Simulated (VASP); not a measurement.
Here is a VASP 6.6.1 calculation.

Contents of INCAR:

```
SYSTEM = In
PREC = Accurate
ENCUT = 520
EDIFF = 1E-7
ISMEAR = -1
SIGMA = 0.1
LREAL = .False.
LASPH = .True.
NELM = 60
ALGO = Normal
ISIF = 2
LWAVE = .False.
LCHARG = .True.
GGA = RP
LELF = .True.
LVHAR = .True.
NBANDS = 34
```

File KPOINTS:

```
Automatic mesh
0
Gamma
  12 12 4
  0 0 0
```

File POSCAR:

```
In
1.0
    3.3530298382      0.0000000000      0.0000000000
   -1.6765149191      2.9038090195      0.0000000000
    0.0000000000      0.0000000000     10.8906786144
In
4
Direct
    1.0000000000      1.0000000000      1.0000000000
    1.0000000000      1.0000000000      0.5000000000
    0.3333333333      0.6666666667      0.2500000000
    0.6666666667      0.3333333333      0.7500000000
```

Potentials or basis: VASP PAW PBE potentials, release 64 (In_d).

Launch:

```bash
$ cat potpaw_PBE.64/In_d/POTCAR > POTCAR
$ mpirun -np 1 vasp_std > vasp.out
```

(1) What does it give for the pressure?

(2) Predict the band gap on the k mesh.

Answers

(1) 3.1 GPa.

(2) zero (bands 26 and 27 overlap by 4.76 eV).

Caveat: the cell stands under pressure; the PAW data sets were made with another functional, which shifts forces and pressure a little; spin-orbit coupling is left out, which moves the levels of the heavy elements.

Time and hardware: the RPBE single point behind this (4 atoms in its input) needed 1.9 min on one MPI rank of Intel Xeon 6975P-C (Granite Rapids). The host was shared with other jobs.
